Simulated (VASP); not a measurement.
W, 1 atom in the cell. It takes space group Im-3m (No. 229, cubic). Conventional cell: a = 3.154 Å, b = 3.154 Å, c = 3.154 Å, α = 90.00°, β = 90.00°, γ = 90.00°. W (site symmetry m-3m) has 14 W at 2.73 to 3.15 Å within 3.6 Å. 

| Item | Value |
| --- | --- |
| Program | VASP 6.6.1 |
| Task | single point |
| Functional | PBEsol |
| Potentials or basis | VASP PAW PBE potentials, release 64 (W_sv) |
| Cutoff | 500 eV |
| k mesh | 18 × 18 × 18 |
| Occupations | gaussian, width 0.1 eV |
| Spin | no spin polarisation |
| Dipole correction | no |
| Further INCAR settings | ALGO = Normal; EDIFF = 1e-06; NBANDS = 13 |

Potentials or basis: VASP PAW PBE potentials, release 64 (W_sv).

Launch:

```console
$ cat potpaw_PBE.64/W_sv/POTCAR > POTCAR
$ mpirun -np 1 vasp_std > vasp.out
```

Hardware: 1 thread of Intel Xeon 8481C, with other jobs on the host.

How long does it take, and how much memory?

Wall time 17 s on 1 thread of Intel Xeon 8481C, with other jobs on the host, peak memory 0.15 GiB. Counts: scf iterations 11, k points 195.
